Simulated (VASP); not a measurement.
A run of VASP 6.6.1 is set up as follows.

INCAR

```
  PREC = Accurate
  ENCUT = 600
  EDIFF = 1E-7
  ISMEAR = 0
  SIGMA = 0.1
  LREAL = False
  LASPH = True
  NELM = 80
  ALGO = Normal
  ISIF = 3
  LWAVE = False
  LCHARG = False
  GGA = PS
  IBRION = 2
  NSW = 70
  EDIFFG = -0.008
  PSTRESS = 50.0
```

KPOINTS

```
Automatic mesh
0
Gamma
  12 12 8
```

POSCAR

```
NiSb
1.0
    3.8696556084      0.0000000000      0.0000000000
   -1.9348278042      3.3512200608      0.0000000000
    0.0000000000      0.0000000000      5.0096083068
Ni Sb
2 2
Direct
    0.0000000000      0.0000000000      0.0000000000
    0.0000000000      0.0000000000      0.5000000000
    0.3333333333      0.6666666667      0.2500000000
    0.6666666667      0.3333333333      0.7500000000
```

Potentials or basis: VASP PAW PBE potentials, release 64 (Ni, Sb).

Command:

```sh
$ cat potpaw_PBE.64/Ni/POTCAR potpaw_PBE.64/Sb/POTCAR > POTCAR
$ mpirun -np 1 vasp_std > vasp.out
```

**Question.** What does it give for the band gap on the k mesh?

**Answer.** Zero (bands 15 and 16 overlap by 3.57 eV).

**Question.** Estimate the relaxed volume.

**Answer.** 16.26 Å³/atom.

Final structure:
```
Ni Sb
1.0
     3.87081    0.00000    0.00000
    -1.93541    3.35222    0.00000
     0.00000    0.00000    5.01266
Ni Sb
2 2
Direct
  0.00000 0.00000 0.00000
  0.00000 0.00000 0.50000
  0.33333 0.66667 0.25000
  0.66667 0.33333 0.75000
```

Caveat: the cell is relaxed towards a set pressure, so the run minimises the enthalpy, not the energy; the PAW data sets were made with another functional, which shifts forces and pressure a little; spin-orbit coupling is left out, which moves the levels of the heavy elements. Spin polarisation is off, so any magnetic state and its effect on volume and gap are missing.

Timing: the PBEsol cell relaxation behind this (4 atoms in its input) took 3.7 min of wall time on one MPI rank of AMD EPYC 9R45 (Zen 5). The host was shared with other jobs, which can slow a run.
